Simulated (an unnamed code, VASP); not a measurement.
W3N4 in VASP and in the unnamed code

The input INCAR:

```
  PREC = Accurate
  ENCUT = 600
  EDIFF = 1E-6
  ISMEAR = 0
  SIGMA = 0.15
  LREAL = False
  LASPH = True
  NELM = 120
  ALGO = Normal
  ISIF = 2
  LWAVE = False
  LCHARG = True
  GGA = PS
  LELF = True
  LVHAR = True
  NBANDS = 40
  GGA_COMPAT = False
```

KPOINTS

```
Automatic mesh
0
Gamma
  10 10 10
```

Contents of POSCAR:

```
W3N4
1.0
    4.1802152799      0.0000000000      0.0000000000
    0.0000000000      4.1802152799      0.0000000000
    0.0000000000      0.0000000000      3.8876002103
W N
3 4
Direct
    0.5000000000      0.5000000000      0.0000000000
    0.0000000000      0.5000000000      0.5000000000
    0.5000000000      0.0000000000      0.5000000000
    0.5000000000      0.5000000000      0.5000000000
    0.5000000000      0.0000000000      0.0000000000
    0.0000000000      0.5000000000      0.0000000000
    0.0000000000      0.0000000000      0.5000000000
```

Input for the unnamed code:

```yaml
crystal:
  lattice:
    - [4.1802152799, 0.0, 0.0]
    - [0.0, 4.1802152799, 0.0]
    - [0.0, 0.0, 3.8876002103]
  atoms:
    - { symbol: W, position: [0.5, 0.5, 0.0] }
    - { symbol: W, position: [0.0, 0.5, 0.5] }
    - { symbol: W, position: [0.5, 0.0, 0.5] }
    - { symbol: "N", position: [0.5, 0.5, 0.5] }
    - { symbol: "N", position: [0.5, 0.0, 0.0] }
    - { symbol: "N", position: [0.0, 0.5, 0.0] }
    - { symbol: "N", position: [0.0, 0.0, 0.5] }
basis:
  ecutwfc: 520.0
kpoints:
  mp_grid: { grid: [10, 10, 10] }
hamiltonian:
  xc: pbesol
  pseudopotentials: { kind: paw, paw: { folder: soft_1 } }
scf:
  occupations: { method: gaussian, width: 0.15 }
output:
  forces: true
  stress: true
  eigenvalues: true
  write_density: true
  write_potential: true
  elf: true
  volumetric_format: npy
```

Change from the starting cell: engineering shear strain xz +0.0000, normal strain along z -0.0700.

Alike in both runs: task single point; functional PBEsol; k mesh 10 × 10 × 10; occupations gaussian, width 0.15 eV; no spin polarisation.

```csv
,VASP,unnamed code
version,VASP 6.6.1,unnamed code
potentials or method,"VASP PAW PBE potentials, release 64 (W_sv, N)","scalar-relativistic, plane waves, PAW"
plane-wave cutoff (eV),600,520
valence electrons in the cell,62,62
```

The unnamed code gave:

| Property | Result |
| --- | --- |
| gap on the k mesh at the Fermi level (eV) | none |
| pressure (GPa) | 37.4 |
| traceless stress, the component that is largest in VASP (GPa) | 50.53 |

Problem. Estimate VASP's values.

Solution. gap on the k mesh at the Fermi level (eV): none; pressure (GPa): 39.3; traceless stress, the component that is largest in VASP (GPa): 51.09.

VASP's potentials were made for PBE, not for PBEsol, and the unnamed code warns of the same on its side. A gap of «none» marks a metal or a gap that the smearing closes. Both programs put the cell under a high pressure, so it lies far from rest at this level.

Neither program's run includes spin-orbit coupling.

Cost of the runs:

- unnamed code: 18 s of wall time on 4 threads of an Arm Neoverse N1, started by `dft run input.yaml --threads 4 --pin off --max-ram 8192MiB --backend cpu --events-out ev --progress --plain --runs-dir out`.

Each time is that of a single run on a host shared with other jobs, which can slow it. A time includes anything else that the run computed. The unnamed code was a development build.
